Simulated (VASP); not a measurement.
Input of a VASP 6.6.1 run:

File INCAR:

```
SYSTEM = NbTe2
PREC = Accurate
ENCUT = 500
EDIFF = 1E-6
ISMEAR = 1
SIGMA = 0.1
LREAL = .False.
LASPH = .True.
NELM = 120
ALGO = Normal
ISIF = 2
LWAVE = .False.
LCHARG = .False.
GGA = CA
NBANDS = 20
GGA_COMPAT = .False.
```

File KPOINTS:

```
Automatic mesh
0
Gamma
  6 6 3
  0 0 0
```

Contents of POSCAR:

```
NbTe2
1.0
    3.7204640000      0.0000000000      0.0000000000
   -1.8602320000      3.2220160000      0.0000000000
    0.0000000000      0.0000000000      7.1482660000
Nb Te
1 2
Direct
    0.0000000000      0.0000000000      0.0000000000
    0.6666666667      0.3333333333      0.7456320000
    0.3333333333      0.6666666667      0.2543680000
```

Potentials or basis: VASP PAW LDA potentials, release 64 (Nb_sv, Te).

Command:

```console
$ cat potpaw_LDA.64/Nb_sv/POTCAR potpaw_LDA.64/Te/POTCAR > POTCAR
$ mpirun -np 1 vasp_std > vasp.out
```

Q: Estimate the largest force.

A: 0.288 eV/Å.

Q: Predict the band gap on the k mesh.

A: Zero (an odd number of electrons rules out a gap without spin polarisation).

Q: What does it give for the pressure?

A: -5.1 GPa.

Stress tensor (GPa, compression positive):
```
-5.51  0.00  0.00
 0.00 -5.51  0.00
 0.00  0.00 -4.28
```

Caveat: the cell stands under tension; spin-orbit coupling is left out, which moves the levels of the heavy elements; an odd number of electrons without spin polarisation forces a metal; a magnetic or distorted state may lie lower.

The LDA single point behind this (3 atoms in its input) took 24 s of wall time on one MPI rank of Intel Xeon 8481C. The host was shared with other jobs, which can slow a run.
